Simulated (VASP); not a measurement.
# BaAg2As2 (I4/mmm) in VASP: single point with PBE

Aim: the single point of BaAg2As2 with PBE.

Everything below comes from runs of VASP 6.6.1. Logs are shortened: lines on timing, memory, paths and dates and some standing lists are left out, and cuts for length are marked.

## Step 1: The cell of the first run

Symmetry: I4/mmm, No. 139, tetragonal system. The conventional cell has a = 4.573 Å, b = 4.573 Å, c = 11.259 Å, α = 90.00°, β = 90.00°, γ = 90.00°. Within 4.6 Å of Ba (site symmetry 4/mmm) lie 10 As at 3.49 to 4.33 Å and 8 Ag at 3.63 Å and 4 Ba at 4.57 Å. Ag (site symmetry -4m2) has 4 As at 2.74 Å and 4 Ag at 3.23 Å and 4 Ba at 3.63 Å within 3.7 Å. Within 3.5 Å of As (site symmetry 4mm) lie 1 As at 2.60 Å and 4 Ag at 2.74 Å and 4 Ba at 3.49 Å.

## Step 2: Single point, PBE

File INCAR:

```
  PREC = Accurate
  ENCUT = 630
  EDIFF = 1E-6
  ISMEAR = -1
  SIGMA = 0.02
  LREAL = F
  LASPH = T
  NELM = 120
  ALGO = Normal
  ISIF = 2
  LWAVE = F
  LCHARG = F
  GGA = PE
  NBANDS = 47
  GGA_COMPAT = F
```

File KPOINTS:

```
regular mesh
0
Gamma
  8 8 8
```

File POSCAR:

```
BaAg2As2
1.0
   -2.2865684166      2.2865684166      5.6296301059
    2.2865684166     -2.2865684166      5.6296301059
    2.2865684166      2.2865684166     -5.6296301059
Ba Ag As
1 2 2
Direct
    0.0000000000      0.0000000000      0.0000000000
    0.7500000000      0.2500000000      0.5000000000
    0.2500000000      0.7500000000      0.5000000000
    0.3844396275      0.3844396275      0.0000000000
    0.6155603725      0.6155603725      0.0000000000
```

Potentials or basis: VASP PAW PBE potentials, release 64 (Ba_sv, Ag_sv_GW, As_d).

Command:

```bash
cat potpaw_PBE.64/Ba_sv/POTCAR potpaw_PBE.64/Ag_sv_GW/POTCAR potpaw_PBE.64/As_d/POTCAR > POTCAR
mpirun -np 1 vasp_std > vasp.out
```

OUTCAR:

```text
PREC = Accurate
   ENCUT = 630
   EDIFF = 1E-6
   ISMEAR = -1
   LREAL = F
   LASPH = T
   NELM = 120
   ISIF = 2
   GGA = PE

 ion  position               nearest neighbor table
   1  0.000  0.000  0.000-   5 3.49   5 3.49   5 3.49   4 3.49   5 3.49   4 3.49   4 3.49   4 3.49
                             2 3.63   3 3.63   2 3.63   3 3.63   2 3.63   2 3.63   3 3.63   3 3.63
   2  0.750  0.250  0.500-   4 2.74   5 2.74   4 2.74   5 2.74   1 3.63   1 3.63   1 3.63   1 3.63

   3  0.250  0.750  0.500-   4 2.74   5 2.74   4 2.74   5 2.74   1 3.63   1 3.63   1 3.63   1 3.63

   4  0.384  0.384  0.000-   5 2.60   3 2.74   2 2.74   3 2.74   2 2.74   1 3.49   1 3.49   1 3.49
                             1 3.49
   5  0.616  0.616  0.000-   4 2.60   2 2.74   3 2.74   2 2.74   3 2.74   1 3.49   1 3.49   1 3.49
                             1 3.49

  LATTYP: Found a body centered tetragonal cell.
 ALAT       =     4.5731368332
 C/A-ratio  =     2.4620431495

  Lattice vectors:

 A1 = (  -2.2865684166,   2.2865684166,   5.6296301059)
 A2 = (   2.2865684166,  -2.2865684166,   5.6296301059)
 A3 = (   2.2865684166,   2.2865684166,  -5.6296301059)

Analysis of symmetry for initial positions (statically):
=====================================================================
 Subroutine PRICEL returns:
 Original cell was already a primitive cell.

 Routine SETGRP: Setting up the symmetry group for a
 body centered tetragonal supercell.

 Subroutine GETGRP returns: Found 16 space group operations
 (whereof 16 operations were pure point group operations)
 out of a pool of 16 trial point group operations.

The static configuration has the point symmetry D_4h.

Analysis of symmetry for dynamics (positions and initial velocities):
=====================================================================
 Subroutine PRICEL returns:
 Original cell was already a primitive cell.

 Routine SETGRP: Setting up the symmetry group for a
 body centered tetragonal supercell.

 Subroutine GETGRP returns: Found 16 space group operations
 (whereof 16 operations were pure point group operations)
 out of a pool of 16 trial point group operations.

The dynamic configuration has the point symmetry D_4h.

 Subroutine INISYM returns: Found 16 space group operations
 (whereof 16 operations are pure point group operations),
 and found     1 'primitive' translations

----------------------------------------------------------------------------------------

                                     Primitive cell

  volume of cell :     117.7357

  direct lattice vectors                    reciprocal lattice vectors
    -2.286568417  2.286568417  5.629630106     0.000000000  0.218668288  0.088815782
     2.286568417 -2.286568417  5.629630106     0.218668288  0.000000000  0.088815782
     2.286568417  2.286568417 -5.629630106     0.218668288  0.218668288  0.000000000

  length of vectors
     6.492266582  6.492266582  6.492266582     0.236017082  0.236017082  0.309243658

  position of ions in fractional coordinates (direct lattice)
     0.000000000  0.000000000  0.000000000
     0.750000000  0.250000000  0.500000000
     0.250000000  0.750000000  0.500000000
     0.384439628  0.384439628  0.000000000
     0.615560372  0.615560372  0.000000000

  ion indices of the primitive-cell ions
   primitive index   ion index
                 1           1
                 2           2
                 3           3
                 4           4
                 5           5

----------------------------------------------------------------------------------------

 KPOINTS: regular mesh

Automatic generation of k-mesh.
 Grid dimensions read from file:
 generate k-points for:    8    8    8

 Generating k-lattice:

  Cartesian coordinates                     Fractional coordinates (reciprocal lattice)
     0.000000000  0.027333536  0.011101973     0.125000000  0.000000000 -0.000000000
     0.027333536  0.000000000  0.011101973     0.000000000  0.125000000 -0.000000000
     0.027333536  0.027333536  0.000000000     0.000000000  0.000000000  0.125000000

  Length of vectors
     0.029502135  0.029502135  0.038655457

  Shift w.r.t. Gamma in fractional coordinates (k-lattice)
     0.000000000  0.000000000  0.000000000

 Subroutine IBZKPT returns following result:
 ===========================================

 Found     59 irreducible k-points:

 Following reciprocal coordinates:
            Coordinates               Weight
  0.000000  0.000000  0.000000      1.000000
  0.125000  0.000000  0.000000      8.000000
  0.250000  0.000000  0.000000      8.000000
  0.375000 -0.000000  0.000000      8.000000
  0.500000  0.000000  0.000000      4.000000
  0.125000  0.125000  0.000000      8.000000
[... 16 lines left out ...]
  0.250000  0.125000  0.125000     16.000000
  0.375000  0.125000  0.125000      8.000000
 [... further k-points ...]
   k-points           NKPTS =     59   k-points in BZ     NKDIM =     59   number of bands    NBANDS=     47
   number of dos      NEDOS =    301   number of ions     NIONS =      5
   total plane-waves  NPLWV = 157464
   dimension x,y,z NGX =    54 NGY =   54 NGZ =   54
   dimension x,y,z NGXF=   108 NGYF=  108 NGZF=  108
   ions per type =               1   2   2
   NGX,Y,Z   is equivalent  to a cutoff of  13.83, 13.83, 13.83 a.u.
   NGXF,Y,Z  is equivalent  to a cutoff of  27.66, 27.66, 27.66 a.u.
 SYSTEM =  unknown system
   PREC   = accura    normal or accurate (medium, high low for compatibility)
   ISTART =      0    job   : 0-new  1-cont  2-samecut
   ICHARG =      2    charge: 1-file 2-atom 10-const
   ISPIN  =      1    spin polarized calculation?
   LNONCOLLINEAR =      F non collinear calculations
   LSORBIT =      F    spin-orbit coupling
   LASPH  =      T    aspherical Exc in radial PAW
   ENCUT  =  630.0 eV  46.30 Ry    6.80 a.u.  13.29 13.29 13.29*2*pi/ulx,y,z
   NELM   =    120;   NELMIN=  2; NELMDL= -5     # of ELM steps
   EDIFF  = 0.1E-05   stopping-criterion for ELM
   LREAL  =      F    real-space projection
   EDIFFG = 0.1E-04   stopping-criterion for IOM
   NSW    =      0    number of steps for IOM
   IBRION =     -1    ionic relax: 0-MD 1-quasi-New 2-CG
   NFREE  =      0    steps in history (QN), initial steepest desc. (CG)
   ISIF   =      2    stress and relaxation
   ISYM   =      2    0-nonsym 1-usesym 2-fastsym
   POTIM  = 0.5000    time-step for ionic-motion
   TEBEG  =    0.0;   TEEND  =   0.0 temperature during run
   PSTRESS=    0.0 pullay stress
   NELECT =      78.0000    total number of electrons
   NUPDOWN=      -1.0000    fix difference up-down
   EMIN   =  10.00;   EMAX   =-10.00  energy-range for DOS
   EFERMI =   0.00;   METHOD = LEGACY
   ISMEAR =    -1;   SIGMA  =   0.02  broadening in eV -4-tet -1-fermi 0-gaus
   EFERMI_NEDOS =   21; number of points for ismear=-14 and -15
   IALGO  =     38    algorithm
   IMIX   =      4    mixing-type and parameters
     AMIX     =   0.40;   BMIX     =  1.00
     AMIX_MAG =   1.60;   BMIX_MAG =  1.00
  volume/ion in A,a.u.               =      23.55       158.90
  Fermi-wavevector in a.u.,A,eV,Ry     =   1.427152  2.696927 27.711847  2.036763
  Thomas-Fermi vector in A             =   2.547352
   LORBIT       =      0    0 simple, 1 ext, 2 COOP (PROOUT), +10 PAW based schemes
   GGA     = PE    functional components
   LHFCALC =     F    Hartree Fock is set to
   AEXX    =    0.0000 exact exchange contribution
   IVDW    =     0    specifies the selected vdW correction
   LEPSILON=     F    determine dielectric tensor
   LRPA    =     F    only Hartree local field effects (RPA)
 non-spin polarized calculation
  energy-cutoff  :      630.00
  volume of cell :      117.74
 maximum number of plane-waves:      4247
 NGX is ok and might be reduce to    54

 number of electron      77.9999992 magnetization

 Free energy of the ion-electron system (eV)
  ---------------------------------------------------
  ext. energy  EPLUGINS =         0.00000000
  ---------------------------------------------------
  free energy    TOTEN  =       -15.02688941 eV

  energy without entropy =      -15.02470759  energy(sigma->0) =      -15.02579850

 E-fermi :   4.6370     XC(G=0): -10.5936

 val. band max:        4.6302544564   @ k =   0.5000   0.0000   0.0000
 cond. band min:       4.6387429246   @ k =   0.3750   0.1250   0.1250
 fundamental gap:      0.0084884681
 Fermi energy:         4.6370434214

 k-point     1 :       0.0000    0.0000    0.0000
  band No.  band energies     occupation
      1     -87.6708      2.00000
      2     -87.6688      2.00000
      3     -51.1538      2.00000
      4     -51.1511      2.00000
      5     -51.1511      2.00000
      6     -51.1502      2.00000
[... 39 lines left out ...]
     46       9.0123      0.00000
     47       9.9530      0.00000

 k-point     2 :       0.1250    0.0000    0.0000
  band No.  band energies     occupation
      1     -87.6707      2.00000
      2     -87.6689      2.00000
      3     -51.1536      2.00000
      4     -51.1504      2.00000
      5     -51.1504      2.00000
      6     -51.1504      2.00000
[... 39 lines left out ...]
     46       8.6070      0.00000
     47       9.5744      0.00000

 k-point     3 :       0.2500    0.0000    0.0000
  band No.  band energies     occupation
      1     -87.6705      2.00000
      2     -87.6691      2.00000
      3     -51.1533      2.00000
      4     -51.1507      2.00000
      5     -51.1483      2.00000
      6     -51.1483      2.00000
[... 39 lines left out ...]
     46       9.0498      0.00000
     47       9.1138      0.00000

 k-point     4 :       0.3750   -0.0000    0.0000
  band No.  band energies     occupation
      1     -87.6702      2.00000
      2     -87.6694      2.00000
      3     -51.1527      2.00000
      4     -51.1513      2.00000
      5     -51.1452      2.00000
      6     -51.1451      2.00000
[... 939 lines left out ...]
     46       9.0670      0.00000
     47       9.7665      0.00000

 k-point    23 :       0.2500    0.1250    0.1250
  band No.  band energies     occupation
      1     -87.6701      2.00000
      2     -87.6695      2.00000
      3     -51.1525      2.00000
      4     -51.1517      2.00000
      5     -51.1515      2.00000
      6     -51.1463      2.00000
[... 39 lines left out ...]
     46       9.2607      0.00000
     47       9.5827      0.00000

 k-point    24 :       0.3750    0.1250    0.1250
  band No.  band energies     occupation
      1     -87.6698      2.00000
      2     -87.6698      2.00000
      3     -51.1520      2.00000
      4     -51.1520      2.00000
      5     -51.1496      2.00000
      6     -51.1496      2.00000
[... 39 lines left out ...]
     46       9.1653      0.00000
     47      10.3174      0.00000

 [... further k-points ...]

------------------------ aborting loop because EDIFF is reached ----------------------------------------

  FORCE on cell =-STRESS in cart. coord.  units (eV):
  Direction    XX          YY          ZZ          XY          YZ          ZX
  --------------------------------------------------------------------------------------
  -------------------------------------------------------------------------------------
  Total        0.8508571      0.8508571      1.2770606      0.0000000     -0.0000000      0.0000000
  in kB       11.5786772     11.5786772     17.3785618      0.0000000     -0.0000000      0.0000000
  external PRESSURE =      13.5119721 kB  Pullay stress =       0.0000000 kB

 VOLUME and BASIS-vectors are now :
 -----------------------------------------------------------------------------
  energy-cutoff  :      630.00
  volume of cell :      117.74
      direct lattice vectors                 reciprocal lattice vectors
    -2.286568417  2.286568417  5.629630106     0.000000000  0.218668288  0.088815782
     2.286568417 -2.286568417  5.629630106     0.218668288  0.000000000  0.088815782
     2.286568417  2.286568417 -5.629630106     0.218668288  0.218668288  0.000000000

 POSITION                                       TOTAL-FORCE (eV/Angst)
 -----------------------------------------------------------------------------------
      0.00000      0.00000      0.00000        -0.000000     -0.000000      0.000000
     -0.00000      2.28657      2.81482        -0.000000     -0.000000      0.000000
      2.28657     -0.00000      2.81482        -0.000000     -0.000000      0.000000
      0.00000      0.00000      4.32851         0.000000      0.000000     -0.083227
      0.00000      0.00000      6.93075         0.000000      0.000000      0.083227
 -----------------------------------------------------------------------------------
    total drift:                               -0.000000      0.000000      0.000000

  FREE ENERGIE OF THE ION-ELECTRON SYSTEM (eV)
  ---------------------------------------------------
  free  energy   TOTEN  =       -15.0268894109 eV

  energy  without entropy=      -15.0247075936  energy(sigma->0) =      -15.02579850
```

Wall time 17 min (1 thread of Intel Xeon Platinum 8259CL at 2.50GHz (Skylake/Cascade Lake), shared host); peak memory 0.7 GiB.

Results:

| Property | Result |
| --- | --- |
| Free energy | -15.0269 eV |
| Pressure | 1.4 GPa |
| Largest force | 0.083 eV/Å |
| Band gap on the k mesh | zero (bands 39 and 40 overlap by 0.89 eV) |

Forces in eV/Å, atoms in the order of the input:
```
Ba   0.000  0.000  0.000
Ag   0.000  0.000  0.000
Ag   0.000  0.000  0.000
As   0.000  0.000 -0.083
As   0.000  0.000  0.083
```

Caveat: spin-orbit coupling is left out, which moves the levels of the heavy elements.
